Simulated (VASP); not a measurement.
# SnTe (Fm-3m) in VASP: notebook

The runs below take SnTe through relaxation of cell and atoms, relaxation of the atoms, with r2SCAN.

All numbers are computed with VASP 6.6.1; they aren't measurements. Logs are shortened: lines on timing, memory, paths and dates and some standing lists are left out, and cuts for length are marked.

## Step 1: The cell of the first run

Symmetry: Fm-3m, No. 225, cubic system. Conventional cell: a = 6.302 Å, b = 6.302 Å, c = 6.302 Å, α = 90.00°, β = 90.00°, γ = 90.00°. Within 4.1 Å of Sn (site symmetry m-3m) lie 6 Te at 3.15 Å. Within 4.1 Å of Te (site symmetry m-3m) lie 6 Sn at 3.15 Å.

## Step 2: Relaxation of cell and atoms, r2SCAN

POSCAR reads:

```
SnTe
1.0
    0.0000000000      3.1508500000      3.1508500000
    3.1508500000      0.0000000000      3.1508500000
    3.1508500000      3.1508500000      0.0000000000
Sn Te
1 1
Direct
    0.0000000000      0.0000000000      0.0000000000
    0.5000000000      0.5000000000      0.5000000000
```

INCAR.step1 reads:

```
SYSTEM = SnTe
PREC = Accurate ; ENCUT = 600
ISMEAR = -1 ; SIGMA = 0.1
LREAL = .FALSE. ; LASPH = .TRUE.
NELM = 80 ; GGA = PE
ALGO = Normal ; EDIFF = 1E-4
LWAVE = .TRUE. ; LCHARG = .FALSE.
```

INCAR.step2 reads:

```
SYSTEM = SnTe
PREC = Accurate ; ENCUT = 600
EDIFF = 1E-6 ; ISMEAR = -1
SIGMA = 0.1 ; LREAL = .FALSE.
LASPH = .TRUE. ; NELM = 80
ALGO = Normal ; ISIF = 3
LWAVE = .FALSE. ; LCHARG = .FALSE.
METAGGA = R2SCAN ; LMIXTAU = .TRUE.
IBRION = 2 ; NSW = 80
EDIFFG = -0.01 ; ISTART = 1
```

KPOINTS reads:

```
Automatic mesh
0
G
  9 9 9
  0 0 0
```

Potentials or basis: VASP PAW PBE potentials, release 64 (Sn_d, Te).

Launch:

```
$ cat potpaw_PBE.64/Sn_d/POTCAR potpaw_PBE.64/Te/POTCAR > POTCAR
$ cp INCAR.step1 INCAR
$ mpirun -np 1 vasp_std > vasp.out
$ cp INCAR.step2 INCAR
$ mpirun -np 1 vasp_std > vasp.out
```

OUTCAR:

```text
SYSTEM = SnTe
   PREC = Accurate
   ENCUT = 600
   EDIFF = 1E-6
   ISMEAR = -1
   LREAL = .FALSE.
   LASPH = .TRUE.
   NELM = 80
   ISIF = 3
   METAGGA = R2SCAN
   IBRION = 2
   NSW = 80
   EDIFFG = -0.01
   ISTART = 1

 ion  position               nearest neighbor table
   1  0.000  0.000  0.000-   2 3.15   2 3.15   2 3.15   2 3.15   2 3.15   2 3.15
   2  0.500  0.500  0.500-   1 3.15   1 3.15   1 3.15   1 3.15   1 3.15   1 3.15

  LATTYP: Found a face centered cubic cell.
 ALAT       =     6.3017000000

  Lattice vectors:

 A1 = (   0.0000000000,   3.1508500000,   3.1508500000)
 A2 = (   3.1508500000,   0.0000000000,   3.1508500000)
 A3 = (   3.1508500000,   3.1508500000,   0.0000000000)

Analysis of symmetry for initial positions (statically):
=====================================================================
 Subroutine PRICEL returns:
 Original cell was already a primitive cell.

 Routine SETGRP: Setting up the symmetry group for a
 face centered cubic supercell.

 Subroutine GETGRP returns: Found 48 space group operations
 (whereof 48 operations were pure point group operations)
 out of a pool of 48 trial point group operations.

The static configuration has the point symmetry O_h .

Analysis of symmetry for dynamics (positions and initial velocities):
=====================================================================
 Subroutine PRICEL returns:
 Original cell was already a primitive cell.

 Routine SETGRP: Setting up the symmetry group for a
 face centered cubic supercell.

 Subroutine GETGRP returns: Found 48 space group operations
 (whereof 48 operations were pure point group operations)
 out of a pool of 48 trial point group operations.

The dynamic configuration has the point symmetry O_h .

 Subroutine INISYM returns: Found 48 space group operations
 (whereof 48 operations are pure point group operations),
 and found     1 'primitive' translations

----------------------------------------------------------------------------------------

                                     Primitive cell

  volume of cell :      62.5624

  direct lattice vectors                    reciprocal lattice vectors
     0.000000000  3.150850000  3.150850000    -0.158687338  0.158687338  0.158687338
     3.150850000  0.000000000  3.150850000     0.158687338 -0.158687338  0.158687338
     3.150850000  3.150850000  0.000000000     0.158687338  0.158687338 -0.158687338

  length of vectors
     4.455974803  4.455974803  4.455974803     0.274854533  0.274854533  0.274854533

  position of ions in fractional coordinates (direct lattice)
     0.000000000  0.000000000  0.000000000
     0.500000000  0.500000000  0.500000000

  ion indices of the primitive-cell ions
   primitive index   ion index
                 1           1
                 2           2

----------------------------------------------------------------------------------------

 KPOINTS: Automatic mesh

Automatic generation of k-mesh.
 Grid dimensions read from file:
 generate k-points for:    9    9    9

 Generating k-lattice:

  Cartesian coordinates                     Fractional coordinates (reciprocal lattice)
    -0.017631926  0.017631926  0.017631926     0.111111111  0.000000000  0.000000000
     0.017631926 -0.017631926  0.017631926     0.000000000  0.111111111  0.000000000
     0.017631926  0.017631926 -0.017631926     0.000000000  0.000000000  0.111111111

  Length of vectors
     0.030539393  0.030539393  0.030539393

  Shift w.r.t. Gamma in fractional coordinates (k-lattice)
     0.000000000  0.000000000  0.000000000

 Subroutine IBZKPT returns following result:
 ===========================================

 Found     35 irreducible k-points:

 Following reciprocal coordinates:
            Coordinates               Weight
  0.000000  0.000000  0.000000      1.000000
  0.111111  0.000000  0.000000      8.000000
  0.222222  0.000000  0.000000      8.000000
  0.333333  0.000000  0.000000      8.000000
  0.444444  0.000000  0.000000      8.000000
  0.111111  0.111111  0.000000      6.000000
[... 16 lines left out ...]
 -0.333333  0.333333  0.000000     12.000000
  0.444444  0.444444  0.000000      6.000000
 [... further k-points ...]
   k-points           NKPTS =     35   k-points in BZ     NKDIM =     35   number of bands    NBANDS=     14
   number of dos      NEDOS =    301   number of ions     NIONS =      2
   total plane-waves  NPLWV =  46656
   dimension x,y,z NGX =    36 NGY =   36 NGZ =   36
   dimension x,y,z NGXF=    72 NGYF=   72 NGZF=   72
   ions per type =               1   1
   NGX,Y,Z   is equivalent  to a cutoff of  13.43, 13.43, 13.43 a.u.
   NGXF,Y,Z  is equivalent  to a cutoff of  26.86, 26.86, 26.86 a.u.
 SYSTEM =  SnTe
   PREC   = accura    normal or accurate (medium, high low for compatibility)
   ISTART =      1    job   : 0-new  1-cont  2-samecut
   ICHARG =      0    charge: 1-file 2-atom 10-const
   ISPIN  =      1    spin polarized calculation?
   LNONCOLLINEAR =      F non collinear calculations
   LSORBIT =      F    spin-orbit coupling
   LASPH  =      T    aspherical Exc in radial PAW
   ENCUT  =  600.0 eV  44.10 Ry    6.64 a.u.   8.90  8.90  8.90*2*pi/ulx,y,z
   NELM   =     80;   NELMIN=  2; NELMDL=  0     # of ELM steps
   EDIFF  = 0.1E-05   stopping-criterion for ELM
   LREAL  =      F    real-space projection
   EDIFFG = -.1E-01   stopping-criterion for IOM
   NSW    =     80    number of steps for IOM
   IBRION =      2    ionic relax: 0-MD 1-quasi-New 2-CG
   NFREE  =      1    steps in history (QN), initial steepest desc. (CG)
   ISIF   =      3    stress and relaxation
   ISYM   =      2    0-nonsym 1-usesym 2-fastsym
   POTIM  = 0.5000    time-step for ionic-motion
   TEBEG  =    0.0;   TEEND  =   0.0 temperature during run
   PSTRESS=    0.0 pullay stress
   NELECT =      20.0000    total number of electrons
   NUPDOWN=      -1.0000    fix difference up-down
   EMIN   =  10.00;   EMAX   =-10.00  energy-range for DOS
   EFERMI =   0.00;   METHOD = LEGACY
   ISMEAR =    -1;   SIGMA  =   0.10  broadening in eV -4-tet -1-fermi 0-gaus
   EFERMI_NEDOS =   21; number of points for ismear=-14 and -15
   IALGO  =     38    algorithm
   IMIX   =      4    mixing-type and parameters
     AMIX     =   0.40;   BMIX     =  1.00
     AMIX_MAG =   1.60;   BMIX_MAG =  1.00
  volume/ion in A,a.u.               =      31.28       211.10
  Fermi-wavevector in a.u.,A,eV,Ry     =   1.119387  2.115336 17.048485  1.253028
  Thomas-Fermi vector in A             =   2.256026
   LORBIT       =      0    0 simple, 1 ext, 2 COOP (PROOUT), +10 PAW based schemes
   METAGGA = R2SCAN    functional components
   LHFCALC =     F    Hartree Fock is set to
   AEXX    =    0.0000 exact exchange contribution
   IVDW    =     0    specifies the selected vdW correction
   LEPSILON=     F    determine dielectric tensor
   LRPA    =     F    only Hartree local field effects (RPA)
 conjugate gradient relaxation of ions
 non-spin polarized calculation
  energy-cutoff  :      600.00
  volume of cell :       62.56
 maximum number of plane-waves:      2106
   NGX = 17   NGY = 17   NGZ = 17

--------------------------------------- Ionic step        1  -------------------------------------------

 number of electron      19.9999998 magnetization

 Free energy of the ion-electron system (eV)
  ---------------------------------------------------
  ext. energy  EPLUGINS =         0.00000000
  ---------------------------------------------------
  free energy    TOTEN  =       -50.68198524 eV

  energy without entropy =      -50.67815754  energy(sigma->0) =      -50.68007139

 E-fermi :   7.0298     XC(G=0): -10.0683

 val. band max:        6.8704203076   @ k =   0.4444   0.0000   0.0000
 cond. band min:       7.3700216491   @ k =   0.4444   0.0000   0.0000
 fundamental gap:      0.4996013416
 Fermi energy:         7.0298465672

 k-point     1 :       0.0000    0.0000    0.0000
  band No.  band energies     occupation
      1     -15.7390      2.00000
      2     -15.7390      2.00000
      3     -15.7280      2.00000
      4     -15.7280      2.00000
      5     -15.7280      2.00000
      6      -6.4839      2.00000
      7       2.2849      2.00000
      8       4.5275      2.00000
      9       4.5275      2.00000
     10       4.5275      2.00000
     11      10.4577      0.00000
     12      10.4577      0.00000
     13      10.4577      0.00000
     14      11.9828      0.00000

 k-point     2 :       0.1111    0.0000    0.0000
  band No.  band energies     occupation
      1     -15.7396      2.00000
      2     -15.7396      2.00000
      3     -15.7278      2.00000
      4     -15.7273      2.00000
      5     -15.7273      2.00000
      6      -6.3737      2.00000
      7       1.5804      2.00000
      8       4.5492      2.00000
      9       4.5492      2.00000
     10       5.0639      2.00000
[... 436 lines left out ...]
 POSITION                                       TOTAL-FORCE (eV/Angst)
 -----------------------------------------------------------------------------------
      3.19666      3.19666      6.39333         0.000000     -0.000000     -0.000000
      3.19666      3.19666      3.19666        -0.000000      0.000000      0.000000
 -----------------------------------------------------------------------------------
    total drift:                                0.000000      0.000000      0.000000

  FREE ENERGIE OF THE ION-ELECTRON SYSTEM (eV)
  ---------------------------------------------------
  free  energy   TOTEN  =       -50.6904135957 eV

  energy  without entropy=      -50.6876070201  energy(sigma->0) =      -50.68901031

--------------------------------------- Ionic step        3  -------------------------------------------

 number of electron      20.0000002 magnetization

 Free energy of the ion-electron system (eV)
  ---------------------------------------------------
  ext. energy  EPLUGINS =         0.00000000
  ---------------------------------------------------
  free energy    TOTEN  =       -50.69149762 eV

  energy without entropy =      -50.68845700  energy(sigma->0) =      -50.68997731

 E-fermi :   6.6179     XC(G=0):  -9.9140

 val. band max:        6.4226044328   @ k =   0.4444   0.0000   0.0000
 cond. band min:       6.9814816894   @ k =   0.4444   0.0000   0.0000
 fundamental gap:      0.5588772566
 Fermi energy:         6.6179247787

 k-point     1 :       0.0000    0.0000    0.0000
  band No.  band energies     occupation
      1     -16.1307      2.00000
      2     -16.1307      2.00000
      3     -16.1219      2.00000
      4     -16.1219      2.00000
      5     -16.1219      2.00000
      6      -6.6394      2.00000
      7       1.7448      2.00000
      8       4.2192      2.00000
      9       4.2192      2.00000
     10       4.2192      2.00000
     11       9.9834      0.00000
     12       9.9835      0.00000
     13       9.9835      0.00000
     14      11.6437      0.00000

 k-point     2 :       0.1111    0.0000    0.0000
  band No.  band energies     occupation
      1     -16.1312      2.00000
      2     -16.1312      2.00000
      3     -16.1217      2.00000
      4     -16.1213      2.00000
      5     -16.1213      2.00000
      6      -6.5344      2.00000
      7       1.1262      2.00000
      8       4.2408      2.00000
      9       4.2408      2.00000
     10       4.6819      2.00000
[... 400 lines left out ...]
 POSITION                                       TOTAL-FORCE (eV/Angst)
 -----------------------------------------------------------------------------------
      0.00000      0.00000      0.00000         0.000000      0.000000     -0.000000
      3.18475      3.18475      3.18475         0.000000      0.000000      0.000000
 -----------------------------------------------------------------------------------
    total drift:                               -0.000000      0.000000      0.000000

  FREE ENERGIE OF THE ION-ELECTRON SYSTEM (eV)
  ---------------------------------------------------
  free  energy   TOTEN  =       -50.6914976189 eV

  energy  without entropy=      -50.6884570043  energy(sigma->0) =      -50.68997731

 reached required accuracy - stopping structural energy minimisation
```

It took 9.4 min on 1 thread of Intel Xeon 8259CL, shared host; peak memory 0.26 GiB.

What came out:

```
Free energy                           : -50.6915 eV
Relaxed volume                        : 32.30 Å³/atom
Relaxed cell                          : a = 4.504 Å, b = 4.504 Å, c = 4.504 Å, α = 60.00°, β = 60.00°, γ = 60.00°
Space group after relaxing (to 0.1 Å) : Fm-3m (No. 225)
Energy gained by relaxing             : 4.8 meV/atom
Ionic steps                           : 3
Pressure after relaxing               : 0.0 GPa
```

The path:
| step | energy change (eV) | largest force (eV/Å) | pressure (GPa) | volume (Å³) |
| --- | --- | --- | --- | --- |
| 1 | 0.0000 | 0.0000 | 1.54 | 62.56 |
| 2 | -0.0084 | 0.0000 | -0.48 | 65.33 |
| 3 | -0.0095 | 0.0000 | 0.01 | 64.60 |

Final structure:
```
Sn Te
1.0
     0.00000    3.18475    3.18475
     3.18475    0.00000    3.18475
     3.18475    3.18475    0.00000
Sn Te
1 1
Cartesian
  0.0000 0.0000 0.0000
  3.1847 3.1847 3.1847
```

Levels at points of the mesh, in eV from the Fermi level:
| k point | band 8 | band 9 | band 10 | band 11 | band 12 | band 13 |
| --- | --- | --- | --- | --- | --- | --- |
| (0.00, 0.00, 0.00) | -2.40 | -2.40 | -2.40 | 3.37 | 3.37 | 3.37 |

Caveat: this odd mesh misses L, so gap, dielectric constants and Born charges aren't listed; the PAW data sets were made with another functional, which shifts forces and pressure a little; spin-orbit coupling is left out, which moves the levels of the heavy elements. Zero-point motion and thermal expansion aren't in these numbers.

## Step 3: Relaxation of the atoms, r2SCAN

This run uses another cell than the first one, of 30.40 Å³/atom.

POSCAR reads:

```
SnTe
1.0
    0.0000000000      3.1211069300      3.1211069300
    3.1211069300      0.0000000000      3.1211069300
    3.1211069300      3.1211069300      0.0000000000
Sn Te
1 1
Direct
    0.0000000000      0.0000000000      0.0000000000
    0.5000000000      0.5000000000      0.5000000000
```

INCAR.step1 reads:

```
SYSTEM = SnTe
PREC = Accurate
ENCUT = 520
ISMEAR = -1
SIGMA = 0.1
LREAL = .False.
LASPH = .True.
NELM = 60
GGA = PE
ALGO = Normal
EDIFF = 1E-4
LWAVE = .True.
LCHARG = .False.
```

INCAR.step2 reads:

```
SYSTEM = SnTe
PREC = Accurate
ENCUT = 520
EDIFF = 1E-6
ISMEAR = -1
SIGMA = 0.1
LREAL = .False.
LASPH = .True.
NELM = 60
ALGO = Normal
ISIF = 2
LWAVE = .False.
LCHARG = .False.
METAGGA = R2SCAN
LMIXTAU = .True.
IBRION = 2
NSW = 50
EDIFFG = -0.01
ISTART = 1
```

KPOINTS reads:

```
Automatic mesh
0
Gamma
  9 9 9
  0 0 0
```

Potentials or basis: VASP PAW PBE potentials, release 64 (Sn_d, Te).

Launch:

```
$ cat potpaw_PBE.64/Sn_d/POTCAR potpaw_PBE.64/Te/POTCAR > POTCAR
$ cp INCAR.step1 INCAR
$ mpirun -np 1 vasp_std > vasp.out
$ cp INCAR.step2 INCAR
$ mpirun -np 1 vasp_std > vasp.out
```

OUTCAR:

```text
SYSTEM = SnTe
   PREC = Accurate
   ENCUT = 520
   EDIFF = 1E-6
   ISMEAR = -1
   LREAL = .False.
   LASPH = .True.
   NELM = 60
   ISIF = 2
   METAGGA = R2SCAN
   IBRION = 2
   NSW = 50
   EDIFFG = -0.01
   ISTART = 1

 ion  position               nearest neighbor table
   1  0.000  0.000  0.000-   2 3.12   2 3.12   2 3.12   2 3.12   2 3.12   2 3.12
   2  0.500  0.500  0.500-   1 3.12   1 3.12   1 3.12   1 3.12   1 3.12   1 3.12

  LATTYP: Found a face centered cubic cell.
 ALAT       =     6.2422138600

  Lattice vectors:
[... 598 lines left out ...]

  FORCE on cell =-STRESS in cart. coord.  units (eV):
  Direction    XX          YY          ZZ          XY          YZ          ZX
  --------------------------------------------------------------------------------------
  -------------------------------------------------------------------------------------
  Total        1.1584685      1.1584685      1.1584685      0.0000000      0.0000000      0.0000000
  in kB       30.5238189     30.5238189     30.5238189      0.0000000      0.0000000      0.0000000
  external PRESSURE =      30.5238189 kB  Pullay stress =       0.0000000 kB

 VOLUME and BASIS-vectors are now :
 -----------------------------------------------------------------------------
  energy-cutoff  :      520.00
  volume of cell :       60.81
      direct lattice vectors                 reciprocal lattice vectors
     0.000000000  3.121106930  3.121106930    -0.160199574  0.160199574  0.160199574
     3.121106930  0.000000000  3.121106930     0.160199574 -0.160199574  0.160199574
     3.121106930  3.121106930  0.000000000     0.160199574  0.160199574 -0.160199574

 POSITION                                       TOTAL-FORCE (eV/Angst)
 -----------------------------------------------------------------------------------
      0.00000      0.00000      0.00000         0.000000     -0.000000      0.000000
      3.12111      3.12111      3.12111        -0.000000      0.000000     -0.000000
 -----------------------------------------------------------------------------------
    total drift:                               -0.000000      0.000000      0.000000

  FREE ENERGIE OF THE ION-ELECTRON SYSTEM (eV)
  ---------------------------------------------------
  free  energy   TOTEN  =       -50.6552162314 eV

  energy  without entropy=      -50.6505330165  energy(sigma->0) =      -50.65287462

 reached required accuracy - stopping structural energy minimisation
```

Run time: 2.6 min. Hardware: 1 thread of Intel Xeon 8259CL, shared host; peak memory 0.23 GiB.

What came out:

* Free energy: -50.6552 eV
* Pressure after relaxing: 3.1 GPa

Final structure:
```
Sn Te
1.0
     0.00000    3.12111    3.12111
     3.12111    0.00000    3.12111
     3.12111    3.12111    0.00000
Sn Te
1 1
Cartesian
  0.0000 0.0000 0.0000
  3.1211 3.1211 3.1211
```

Caveat: the relaxation stopped at its first step, so nothing moved; this odd mesh misses L, so gap, dielectric constants and Born charges aren't listed; the PAW data sets were made with another functional, which shifts forces and pressure a little; spin-orbit coupling is left out, which moves the levels of the heavy elements.
